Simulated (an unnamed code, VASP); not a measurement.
## Two plane-wave programs on MoSe

INCAR

```
  PREC = Accurate
  ENCUT = 520
  EDIFF = 1E-7
  ISMEAR = 0
  SIGMA = 0.1
  LREAL = False
  LASPH = True
  NELM = 150
  ALGO = Normal
  ISIF = 2
  LWAVE = False
  LCHARG = False
  ISPIN = 2
  MAGMOM = 2 0
  LORBIT = 11
  LMAXMIX = 4
  LDAU = True
  LDAUTYPE = 2
  LDAUL = 2 -1
  LDAUU = 4.38 0
  LDAUJ = 0 0
  LDAUPRINT = 1
  GGA = PE
  NBANDS = 21
```

File KPOINTS:

```
regular mesh
0
Gamma
  12 12 12
```

File POSCAR:

```
MoSe
1.0
    0.0000000000      3.1234514948      3.1234514948
    3.1234514948      0.0000000000      3.1234514948
    3.1234514948      3.1234514948      0.0000000000
Mo Se
1 1
Direct
    0.0000000000      0.0000000000      0.0000000000
    0.2500000000      0.2500000000      0.2500000000
```

Input for the unnamed code:

```yaml
crystal:
  lattice:
    - [0.0, 3.1234517733, 3.1234517733]
    - [3.1234517733, 0.0, 3.1234517733]
    - [3.1234517733, 3.1234517733, 0.0]
  atoms:
    - { symbol: Mo, position: [0.0, 0.0, 0.0], spin: 2.0 }
    - { symbol: Se, position: [0.25, 0.25, 0.25] }
basis:
  ecutwfc: 420
kpoints:
  mp_grid: { grid: [12, 12, 12] }
hamiltonian:
  xc: pbe
  hubbard: { sites: [{ species: Mo, l: d, u_eff: 4.38 }] }
scf:
  occupations: { method: gaussian, width: 0.1 }
output:
  forces: true
  stress: true
  eigenvalues: true
  populations: true
magnetization:
  spin_polarized: true
```

Alike in both runs: task single point; functional PBE; k mesh 12 × 12 × 12; occupations gaussian, width 0.1 eV; collinear spin; Hubbard terms Mo d U = 4.38 eV.

|  | VASP | unnamed code |
| --- | --- | --- |
| version | VASP 6.6.1 | unnamed code |
| potentials or method | VASP PAW PBE potentials, release 64 (Mo_sv, Se) | scalar-relativistic, plane waves, PAW |
| plane-wave cutoff (eV) | 520 | 420 |
| valence electrons in the cell | 20 | 30 |

The unnamed code gave:

| Property | Result |
| --- | --- |
| gap on the k mesh at the Fermi level (eV) | none |
| pressure (GPa) | 0.0 |
| net moment per atom (μB) | 2.00 |
| size of the moment on the site where the two differ most (μB) | 3.20 |

**Question.** Which values does VASP return?

**Answer.** gap on the k mesh at the Fermi level (eV): none; pressure (GPa): -0.9; net moment per atom (μB): 2.00; size of the moment on the site where the two differ most (μB): 3.62.

Site moments also hang on the region over which each program counts them. The programs project onto different local orbitals, so the same U acts differently, and such runs can settle in different states. A gap of «none» marks a metal or a gap that the smearing closes. VASP's potentials hold 20 valence electrons a cell and the unnamed code's 30, so a difference there can come from the potentials and not from the codes. The unnamed code's warnings: filled band counts differ across k points.

Cost of the runs:

|  | unnamed code | VASP |
| --- | --- | --- |
| wall time | 19 s | not given |
| run on | 1 thread | 1 core |
| processor | Intel Xeon Platinum 8375C (Ice Lake) | Intel Xeon 8259CL |
| launch command | `dft run input.yaml --threads 1 --pin off --max-ram 2560MiB --backend cpu --events-out ev --progress --plain --runs-dir out` | `mpirun -np 1 vasp_std > vasp.out` |

Each time is that of a single run on a shared host, so it is rough. A time includes anything else that the run computed. The unnamed code was a development build.
